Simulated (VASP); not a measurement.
A run of VASP 6.6.1 is set up as follows.

INCAR

```
SYSTEM = Pb
PREC = Accurate
ENCUT = 500
EDIFF = 1E-6
ISMEAR = 0
SIGMA = 0.1
LREAL = .False.
LASPH = .True.
NELM = 120
ALGO = Normal
ISIF = 2
LWAVE = .False.
LCHARG = .False.
GGA = PS
NBANDS = 13
GGA_COMPAT = .False.
```

Contents of KPOINTS:

```
regular mesh
0
Gamma
  22 22 22
  0 0 0
```

File POSCAR:

```
Pb
1.0
    0.0000000000      2.3710315133      2.3710315133
    2.3710315133      0.0000000000      2.3710315133
    2.3710315133      2.3710315133      0.0000000000
Pb
1
Direct
    0.0000000000      0.0000000000      0.0000000000
```

Potentials or basis: VASP PAW PBE potentials, release 64 (Pb_d).

Command:

```console
$ cat potpaw_PBE.64/Pb_d/POTCAR > POTCAR
$ mpirun -np 1 vasp_std > vasp.out
```

(1) Estimate the band gap on the k mesh.

(2) Estimate the pressure.

## Answers

(1) zero (bands 7 and 8 overlap by 10.43 eV).

(2) 7.4 GPa.

Caveat: the cell stands under pressure; the PAW data sets were made with another functional, which shifts forces and pressure a little; spin-orbit coupling is left out, which moves the levels of the heavy elements.

Timing: the PBEsol single point behind this took 84 s (wall time) on one MPI rank of Intel Xeon 8259CL. The host was shared with other jobs, which can slow a run.
